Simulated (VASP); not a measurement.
# Si2MoN4 in VASP: single point with LDA

Aim: the single point of Si2MoN4 with LDA.

Program: VASP 6.6.1. These are calculated values, not measurements. Logs are shortened: lines on timing, memory, paths and dates and some standing lists are left out, and cuts for length are marked.

**1. The cell of the first run**

The cell holds a slab with vacuum, 7 atoms: a = 2.874 Å, b = 2.874 Å, c = 28.240 Å, α = 90.00°, β = 90.00°, γ = 120.00°.

**2. Single point, LDA**

INCAR

```
SYSTEM = Si2MoN4
ALGO = Normal ; DIPOL = 0.5 0.5 0.606
EDIFF = 1E-6 ; ENCUT = 520
GGA = CA ; GGA_COMPAT = .False.
IDIPOL = 3 ; ISIF = 2
ISMEAR = 0 ; LASPH = .True.
LCHARG = .False. ; LDIPOL = .True.
LREAL = .False. ; LWAVE = .False.
NBANDS = 30 ; NELM = 120
NELMDL = -8 ; PREC = Accurate
SIGMA = 0.04
```

KPOINTS

```
k-points
0
Gamma
  15 15 1
  0 0 0
```

POSCAR

```
Si2MoN4
1.0
    2.8737706379      0.0000000000      0.0000000000
   -1.4368853190      2.4887583770      0.0000000000
    0.0000000000      0.0000000000     28.2401613672
N Si Mo
4 2 1
Direct
    0.6666666667      0.3333333333      0.4839691180
    0.0000000000      1.0000000000      0.5627087985
    0.0000000000      1.0000000000      0.6498543527
    0.6666666667      0.3333333333      0.7286236938
    0.0000000000      1.0000000000      0.5015642323
    0.0000000000      1.0000000000      0.7111034588
    0.3333333333      0.6666666667      0.6064077643
```

Potentials or basis: VASP PAW LDA potentials, release 64 (N, Si, Mo_sv).

Run with:

```console
> cat potpaw_LDA.64/N/POTCAR potpaw_LDA.64/Si/POTCAR potpaw_LDA.64/Mo_sv/POTCAR > POTCAR
> mpirun -np 1 vasp_std > vasp.out
```

OUTCAR:

```text
SYSTEM = Si2MoN4
   EDIFF = 1E-6
   ENCUT = 520
   GGA = CA
   ISIF = 2
   ISMEAR = 0
   LASPH = .True.
   LREAL = .False.
   NELM = 120
   NELMDL = -8
   PREC = Accurate

 ion  position               nearest neighbor table
   1  0.667  0.333  0.484-   5 1.73   5 1.73   5 1.73
   2  0.000  0.000  0.563-   5 1.73   7 2.07   7 2.07   7 2.07
   3  0.000  0.000  0.650-   6 1.73   7 2.06   7 2.06   7 2.06
   4  0.667  0.333  0.729-   6 1.73   6 1.73   6 1.73
   5  0.000  0.000  0.502-   2 1.73   1 1.73   1 1.73   1 1.73
   6  0.000  0.000  0.711-   3 1.73   4 1.73   4 1.73   4 1.73
   7  0.333  0.667  0.606-   3 2.06   3 2.06   3 2.06   2 2.07   2 2.07   2 2.07

  LATTYP: Found a hexagonal cell.
 ALAT       =     2.8737706379
 C/A-ratio  =     9.8268668330

  Lattice vectors:

 A1 = (   2.8737706379,   0.0000000000,   0.0000000000)
 A2 = (  -1.4368853190,   2.4887583770,   0.0000000000)
 A3 = (   0.0000000000,   0.0000000000,  28.2401613672)

Analysis of symmetry for initial positions (statically):
=====================================================================
 Subroutine PRICEL returns:
 Original cell was already a primitive cell.

 Routine SETGRP: Setting up the symmetry group for a
 hexagonal supercell.

 Subroutine GETGRP returns: Found  6 space group operations
 (whereof  6 operations were pure point group operations)
 out of a pool of 24 trial point group operations.

The static configuration has the point symmetry C_3v.

Analysis of symmetry for dynamics (positions and initial velocities):
=====================================================================
 Subroutine PRICEL returns:
 Original cell was already a primitive cell.

 Routine SETGRP: Setting up the symmetry group for a
 hexagonal supercell.

 Subroutine GETGRP returns: Found  6 space group operations
 (whereof  6 operations were pure point group operations)
 out of a pool of 24 trial point group operations.

The dynamic configuration has the point symmetry C_3v.

 Subroutine INISYM returns: Found  6 space group operations
 (whereof  6 operations are pure point group operations),
 and found     1 'primitive' translations

----------------------------------------------------------------------------------------

                                     Primitive cell

  volume of cell :     201.9770

  direct lattice vectors                    reciprocal lattice vectors
     2.873770638  0.000000000  0.000000000     0.347974882  0.200903392  0.000000000
    -1.436885319  2.488758377  0.000000000     0.000000000  0.401806784  0.000000000
     0.000000000  0.000000000 28.240161367     0.000000000  0.000000000  0.035410563

  length of vectors
     2.873770638  2.873770638 28.240161367     0.401806784  0.401806784  0.035410563

  position of ions in fractional coordinates (direct lattice)
     0.666666667  0.333333333  0.483969118
     0.000000000  0.000000000  0.562708798
     0.000000000  0.000000000  0.649854353
     0.666666667  0.333333333  0.728623694
     0.000000000  0.000000000  0.501564232
     0.000000000  0.000000000  0.711103459
     0.333333333  0.666666667  0.606407764

  ion indices of the primitive-cell ions
   primitive index   ion index
                 1           1
                 2           2
                 3           3
                 4           4
                 5           5
                 6           6
                 7           7

----------------------------------------------------------------------------------------

 KPOINTS: k-points

Automatic generation of k-mesh.
 Grid dimensions read from file:
 generate k-points for:   15   15    1

 Generating k-lattice:

  Cartesian coordinates                     Fractional coordinates (reciprocal lattice)
     0.023198325  0.013393559  0.000000000     0.066666667  0.000000000  0.000000000
     0.000000000  0.026787119  0.000000000     0.000000000  0.066666667  0.000000000
     0.000000000  0.000000000  0.035410563     0.000000000  0.000000000  1.000000000

  Length of vectors
     0.026787119  0.026787119  0.035410563

  Shift w.r.t. Gamma in fractional coordinates (k-lattice)
     0.000000000  0.000000000  0.000000000

 Subroutine IBZKPT returns following result:
 ===========================================

 Found     27 irreducible k-points:

 Following reciprocal coordinates:
            Coordinates               Weight
  0.000000  0.000000  0.000000      1.000000
  0.066667  0.000000  0.000000      6.000000
  0.133333  0.000000  0.000000      6.000000
  0.200000  0.000000  0.000000      6.000000
  0.266667  0.000000  0.000000      6.000000
  0.333333  0.000000  0.000000      6.000000
[... 16 lines left out ...]
  0.333333  0.200000  0.000000     12.000000
  0.400000  0.200000  0.000000      6.000000
 [... further k-points ...]
   k-points           NKPTS =     27   k-points in BZ     NKDIM =     27   number of bands    NBANDS=     30
   number of dos      NEDOS =    301   number of ions     NIONS =      7
   total plane-waves  NPLWV = 120960
   dimension x,y,z NGX =    24 NGY =   24 NGZ =  210
   dimension x,y,z NGXF=    48 NGYF=   48 NGZF=  420
   ions per type =               4   2   1
   NGX,Y,Z   is equivalent  to a cutoff of  13.88, 13.88, 12.36 a.u.
   NGXF,Y,Z  is equivalent  to a cutoff of  27.77, 27.77, 24.72 a.u.
 SYSTEM =  Si2MoN4
   PREC   = accura    normal or accurate (medium, high low for compatibility)
   ISTART =      0    job   : 0-new  1-cont  2-samecut
   ICHARG =      2    charge: 1-file 2-atom 10-const
   ISPIN  =      1    spin polarized calculation?
   LNONCOLLINEAR =      F non collinear calculations
   LSORBIT =      F    spin-orbit coupling
   LASPH  =      T    aspherical Exc in radial PAW
   ENCUT  =  520.0 eV  38.22 Ry    6.18 a.u.   5.34  5.34 52.51*2*pi/ulx,y,z
   NELM   =    120;   NELMIN=  2; NELMDL= -8     # of ELM steps
   EDIFF  = 0.1E-05   stopping-criterion for ELM
   LREAL  =      F    real-space projection
   EDIFFG = 0.1E-04   stopping-criterion for IOM
   NSW    =      0    number of steps for IOM
   IBRION =     -1    ionic relax: 0-MD 1-quasi-New 2-CG
   NFREE  =      0    steps in history (QN), initial steepest desc. (CG)
   ISIF   =      2    stress and relaxation
   ISYM   =      2    0-nonsym 1-usesym 2-fastsym
   POTIM  = 0.5000    time-step for ionic-motion
   TEBEG  =    0.0;   TEEND  =   0.0 temperature during run
   PSTRESS=    0.0 pullay stress
   NELECT =      42.0000    total number of electrons
   NUPDOWN=      -1.0000    fix difference up-down
   EMIN   =  10.00;   EMAX   =-10.00  energy-range for DOS
   EFERMI =   0.00;   METHOD = LEGACY
   ISMEAR =     0;   SIGMA  =   0.04  broadening in eV -4-tet -1-fermi 0-gaus
   EFERMI_NEDOS =   21; number of points for ismear=-14 and -15
   IALGO  =     38    algorithm
   IMIX   =      4    mixing-type and parameters
     AMIX     =   0.40;   BMIX     =  1.00
     AMIX_MAG =   1.60;   BMIX_MAG =  1.00
  volume/ion in A,a.u.               =      28.85       194.72
  Fermi-wavevector in a.u.,A,eV,Ry     =   0.969893  1.832832 12.798903  0.940693
  Thomas-Fermi vector in A             =   2.099983
   LORBIT       =      0    0 simple, 1 ext, 2 COOP (PROOUT), +10 PAW based schemes
   GGA     = CA    functional components
   LHFCALC =     F    Hartree Fock is set to
   AEXX    =    0.0000 exact exchange contribution
   IVDW    =     0    specifies the selected vdW correction
   LEPSILON=     F    determine dielectric tensor
   LRPA    =     F    only Hartree local field effects (RPA)
 non-spin polarized calculation
 Gauss-broadening in eV      SIGMA  =   0.04
  energy-cutoff  :      520.00
  volume of cell :      201.98
 maximum number of plane-waves:      5505
 NGX is ok and might be reduce to    24
   NGX = 11   NGY = 11   NGZ =105

 number of electron      41.9999999 magnetization

 dipolmoment           0.000000      0.000000     -0.001681 electrons x Angstroem

 Free energy of the ion-electron system (eV)
  ---------------------------------------------------
  ext. energy  EPLUGINS =         0.00000000
  ---------------------------------------------------
  free energy    TOTEN  =       -68.34974806 eV

  energy without entropy =      -68.34974806  energy(sigma->0) =      -68.34974806

 E-fermi :  -0.3418     XC(G=0):  -4.5468

 val. band max:       -0.5611041106   @ k =   0.0000   0.0000   0.0000
 cond. band min:       1.2151726750   @ k =   0.3333   0.3333   0.0000
 fundamental gap:      1.7762767856
 Fermi energy:        -0.3418428193

 k-point     1 :       0.0000    0.0000    0.0000
  band No.  band energies     occupation
      1     -61.5874      2.00000
      2     -35.9376      2.00000
      3     -35.4574      2.00000
      4     -35.4574      2.00000
      5     -19.4687      2.00000
      6     -19.3527      2.00000
[... 22 lines left out ...]
     29       4.8972      0.00000
     30       5.2181      0.00000

 k-point     2 :       0.0667    0.0000    0.0000
  band No.  band energies     occupation
      1     -61.5814      2.00000
      2     -35.9280      2.00000
      3     -35.5054      2.00000
      4     -35.4676      2.00000
      5     -19.3918      2.00000
      6     -19.2796      2.00000
[... 22 lines left out ...]
     29       5.0344      0.00000
     30       5.3343      0.00000

 k-point     3 :       0.1333    0.0000    0.0000
  band No.  band energies     occupation
      1     -61.5641      2.00000
      2     -35.9007      2.00000
      3     -35.6393      2.00000
      4     -35.4963      2.00000
      5     -19.1648      2.00000
      6     -19.0632      2.00000
[... 682 lines left out ...]
     29       7.0964      0.00000
     30       7.7552      0.00000

 k-point    24 :       0.4000    0.2000    0.0000
  band No.  band energies     occupation
      1     -61.4336      2.00000
      2     -36.3820      2.00000
      3     -35.9170      2.00000
      4     -35.6928      2.00000
      5     -16.4703      2.00000
      6     -16.4279      2.00000
[... 22 lines left out ...]
     29       7.2388      0.00000
     30       7.5959      0.00000

 [... further k-points ...]

------------------------ aborting loop because EDIFF is reached ----------------------------------------

 vacuum level on the upper side and lower side of the slab       (xc-potential included)        -0.175        -0.133

  FORCE on cell =-STRESS in cart. coord.  units (eV):
  Direction    XX          YY          ZZ          XY          YZ          ZX
  --------------------------------------------------------------------------------------
  -------------------------------------------------------------------------------------
  Total        0.3217626      0.3217626      0.2912706     -0.0000000      0.0000000      0.0000000
  in kB        2.5523729      2.5523729      2.3104959     -0.0000000      0.0000000      0.0000000
  external PRESSURE =       2.4717472 kB  Pullay stress =       0.0000000 kB

 VOLUME and BASIS-vectors are now :
 -----------------------------------------------------------------------------
  energy-cutoff  :      520.00
  volume of cell :      201.98
      direct lattice vectors                 reciprocal lattice vectors
     2.873770638  0.000000000  0.000000000     0.347974882  0.200903392  0.000000000
    -1.436885319  2.488758377  0.000000000     0.000000000  0.401806784  0.000000000
     0.000000000  0.000000000 28.240161367     0.000000000  0.000000000  0.035410563

 POSITION                                       TOTAL-FORCE (eV/Angst)
 -----------------------------------------------------------------------------------
      1.43689      0.82959     13.66737         0.000000      0.000000      0.011098
      0.00000      0.00000     15.89099        -0.000000      0.000000      0.132771
      0.00000      0.00000     18.35199         0.000000      0.000000      0.098517
      1.43689      0.82959     20.57645        -0.000000     -0.000000      0.019737
      0.00000      0.00000     14.16425        -0.000000      0.000000     -0.110859
      0.00000      0.00000     20.08168        -0.000000      0.000000      0.016477
     -0.00000      1.65917     17.12505         0.000000     -0.000000     -0.167741
 -----------------------------------------------------------------------------------
    total drift:                                0.000000      0.000000     -0.000194

  FREE ENERGIE OF THE ION-ELECTRON SYSTEM (eV)
  ---------------------------------------------------
  free  energy   TOTEN  =       -68.3497480644 eV

  energy  without entropy=      -68.3497480644  energy(sigma->0) =      -68.34974806

 vacuum level on the upper side and lower side of the slab         4.854         4.896
```

Wall time 4.4 min (1 thread of Intel Xeon (Emerald Rapids), shared host); peak memory 0.37 GiB.

What came out:

| Quantity | Value |
| --- | --- |
| Free energy | -68.3497 eV |
| Largest force | 0.168 eV/Å |
| Band gap on the k mesh | 1.78 eV (least direct gap 2.15 eV) |

Forces in eV/Å, atoms in the order of the input:
```
N    0.000  0.000  0.011
N    0.000  0.000  0.133
N    0.000  0.000  0.099
N    0.000  0.000  0.020
Si   0.000  0.000 -0.111
Si   0.000  0.000  0.016
Mo   0.000  0.000 -0.168
```
